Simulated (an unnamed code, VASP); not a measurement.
**Se: VASP beside the unnamed code**

INCAR

```
  ALGO = Normal
  EDIFF = 1E-7
  EDIFFG = -0.01
  ENCUT = 500
  GGA = RE
  GGA_COMPAT = F
  IBRION = 2
  ISIF = 3
  ISMEAR = -1
  LASPH = T
  LCHARG = F
  LREAL = F
  LWAVE = F
  NELM = 120
  NELMIN = 4
  NSW = 80
  PREC = Accurate
  SIGMA = 0.1
```

The input KPOINTS:

```
k-points
0
Gamma
  11 11 11
```

File POSCAR:

```
Se
1.0
    2.8664900032      0.0000000000      0.0000000000
    0.0000000000      2.8664900032      0.0000000000
    0.0000000000      0.0000000000      2.8664900032
Se
1
Direct
    0.0000000000      0.0000000000      0.0000000000
```

Input for the unnamed code:

```yaml
crystal:
  lattice:
    - [2.8664900032, 0.0, 0.0]
    - [0.0, 2.8664900032, 0.0]
    - [0.0, 0.0, 2.8664900032]
  atoms:
    - { symbol: Se, position: [0.0, 0.0, 0.0] }
hamiltonian:
  xc: revpbe
  pseudopotentials:
    kind: paw
    paw:
      Se: "pseudopotentials/Se.paw"
basis:
  ecutwfc: 420
  fft_grid_basis: typed
kpoints:
  mp_grid: { grid: [11, 11, 11], shift: [0, 0, 0] }
magnetization:
  spin_polarized: false
scf:
  occupations: { method: fermi_dirac, width: 0.1 }
relax:
  max_steps: 60
  f_tol: 0.01
  cell: {}
```

Alike in both runs: task relaxation of cell and atoms; functional revPBE; k mesh 11 × 11 × 11; occupations fermi-dirac, width 0.1 eV; no spin polarisation.

```csv
,VASP,unnamed code
version,VASP 6.6.1,unnamed code
potentials or method,"VASP PAW PBE potentials, release 64 (Se)","plane waves (420 eV) with PAW, scalar-relativistic"
plane-wave cutoff (eV),500,420
valence electrons in the cell,6,16
```

VASP gave:

```
relaxed volume (Å³/atom)                                                      : 23.10
relaxed length of the cell vector where the two differ most in proportion (Å) : 2.848
```

Question: Estimate the unnamed code's values.

Answer: Relaxed volume (Å³/atom): 23.11; relaxed length of the cell vector where the two differ most in proportion (Å): 2.848.

VASP's potentials were made for PBE, not for revPBE. VASP's potentials hold 6 valence electrons a cell and the unnamed code's 16, so a difference there can come from the potentials and not from the codes.
